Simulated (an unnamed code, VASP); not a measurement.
Os: VASP beside the unnamed code

INCAR

```
SYSTEM = Os
  ALGO = Normal
  EDIFF = 1E-7
  ENCUT = 520
  GGA = CA
  ISIF = 2
  ISMEAR = -1
  LASPH = .True.
  LCHARG = .False.
  LREAL = .False.
  LWAVE = .False.
  NBANDS = 15
  NELM = 100
  PREC = Accurate
  SIGMA = 0.1
```

Contents of KPOINTS:

```
k-points
0
Gamma
  13 13 8
  0 0 0
```

Contents of POSCAR:

```
Os
1.0
    2.7175247593      0.0000000000      0.0000000000
   -1.3587623796      2.3534454770      0.0000000000
    0.0000000000      0.0000000000      4.2844606214
Os
2
Direct
    0.3333333333      0.6666666667      0.2500000000
    0.6666666667      0.3333333333      0.7500000000
```

Input for the unnamed code:

```yaml
crystal:
  lattice:
    - [2.7175247593, 0.0, 0.0]
    - [-1.3587623796, 2.353445477, 0.0]
    - [0.0, 0.0, 4.2844606214]
  atoms:
    - { symbol: Os, position: [0.3333333333, 0.6666666667, 0.25] }
    - { symbol: Os, position: [0.6666666667, 0.3333333333, 0.75] }
hamiltonian:
  xc: lda
  pseudopotentials:
    kind: paw
    paw:
      Os: "pseudopotentials/Os.paw"
basis:
  ecutwfc: 420
  fft_grid_basis: typed
kpoints:
  mp_grid: { grid: [13, 13, 8], shift: [0, 0, 0] }
magnetization:
  spin_polarized: false
scf:
  occupations: { method: fermi_dirac, width: 0.1 }
  lower_state_search: "off"
output:
  stress: true
```

Alike in both runs: task single point; functional LDA; k mesh 13 × 13 × 8; occupations fermi-dirac, width 0.1 eV; no spin polarisation.

|  | VASP | unnamed code |
| --- | --- | --- |
| version | VASP 6.6.1 | unnamed code |
| potentials or method | VASP PAW LDA potentials, release 64 (Os), cutoff 520 eV | plane waves (420 eV) with PAW, scalar-relativistic |
| valence electrons in the cell | 16 | 32 |

The unnamed code gave:

* pressure (GPa): 0.1
* traceless stress, the component that is largest in VASP (GPa): -0.50

Task: What did VASP give for the same quantities?

Result: Pressure (GPa): 1.1; traceless stress, the component that is largest in VASP (GPa): -0.59.

LDA's correlation is that of Perdew and Zunger in VASP and of Perdew and Wang (1992) in the unnamed code. VASP's potentials hold 16 valence electrons a cell and the unnamed code's 32, so a difference there can come from the potentials and not from the codes.

Spin-orbit coupling is off throughout.

Cost of the runs:

- unnamed code: 1.1 s of wall time on 2 threads of an Arm Neoverse V2, started by `dft run input.yaml --threads 2 --pin off --max-ram 5120MiB --backend cpu --events-out ev --progress --plain --runs-dir out`.

Each run was timed once on a host shared with other jobs, which can slow it. A run may also have computed things that aren't shown. The unnamed code was a development build.
